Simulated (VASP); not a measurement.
Input of a VASP 6.6.1 run:

File INCAR:

```
SYSTEM = Sr11O12
PREC = Accurate ; ENCUT = 520
EDIFF = 1E-6 ; ISMEAR = -1
SIGMA = 0.1 ; LREAL = .FALSE.
LASPH = .TRUE. ; NELM = 200
ALGO = Normal ; ISIF = 2
LWAVE = .FALSE. ; LCHARG = .FALSE.
ISPIN = 2 ; MAGMOM = 0 0 0 0 0 0 0 0 0 0 0 0 0 1 0 0 0 0 0 0 1 0 0
LORBIT = 11 ; LDAU = .TRUE.
LDAUTYPE = 2 ; LDAUL = -1 1
LDAUU = 0 5.42 ; LDAUJ = 0 0
LDAUPRINT = 1 ; GGA = PE
NBANDS = 112 ; GGA_COMPAT = .FALSE.
KPAR = 4
```

File KPOINTS:

```
Automatic mesh
0
Gamma
  3 3 2
  0.5 0.5 0.5
```

The input POSCAR:

```
Sr11O12
1.0
    0.0000000000      5.2360142100      5.2360142100
    5.2360142100      0.0000000000      5.2360142100
    7.8540213100      7.8540213100      0.0000000000
Sr O
11 12
Direct
    0.0000000000      0.0000000000      0.3333333330
    0.0000000000      0.0000000000      0.6666666670
    0.0000000000      0.5000000000      0.0000000000
    0.0000000000      0.5000000000      0.3333333330
    0.0000000000      0.5000000000      0.6666666670
    0.5000000000      0.0000000000      0.0000000000
    0.5000000000      0.0000000000      0.3333333330
    0.5000000000      0.0000000000      0.6666666670
    0.5000000000      0.5000000000      0.0000000000
    0.5000000000      0.5000000000      0.3333333330
    0.5000000000      0.5000000000      0.6666666670
    0.2500000000      0.2500000000      0.1666666670
    0.2500000000      0.2500000000      0.5000000000
    0.2500000000      0.2500000000      0.8333333330
    0.2500000000      0.7500000000      0.1666666670
    0.2500000000      0.7500000000      0.5000000000
    0.2500000000      0.7500000000      0.8333333330
    0.7500000000      0.2500000000      0.1666666670
    0.7500000000      0.2500000000      0.5000000000
    0.7500000000      0.2500000000      0.8333333330
    0.7500000000      0.7500000000      0.1666666670
    0.7500000000      0.7500000000      0.5000000000
    0.7500000000      0.7500000000      0.8333333330
```

Potentials or basis: VASP PAW PBE potentials, release 64 (Sr_sv, O).

Launch:

```console
$ cat potpaw_PBE.64/Sr_sv/POTCAR potpaw_PBE.64/O/POTCAR > POTCAR
$ mpirun -np 4 vasp_std > vasp.out
```

(1) Predict the site moments.

(2) Predict the largest force.

(3) What does it give for the pressure?

(4) Estimate the band gap on the k mesh.

## Answers

(1) Sr -0.01, -0.00 (each value once); O +0.00, +0.01, +0.32, +0.31, +0.02 (each value once) μB.

(2) 1.155 eV/Å.

(3) -2.6 GPa.

(4) zero (filled and empty bands overlap).

Time and hardware: the PBE+U single point behind this (23 atoms in its input) took 9.8 min of wall time on 4 MPI ranks of Intel Xeon Platinum 8375C (Ice Lake). The host was shared with other jobs.
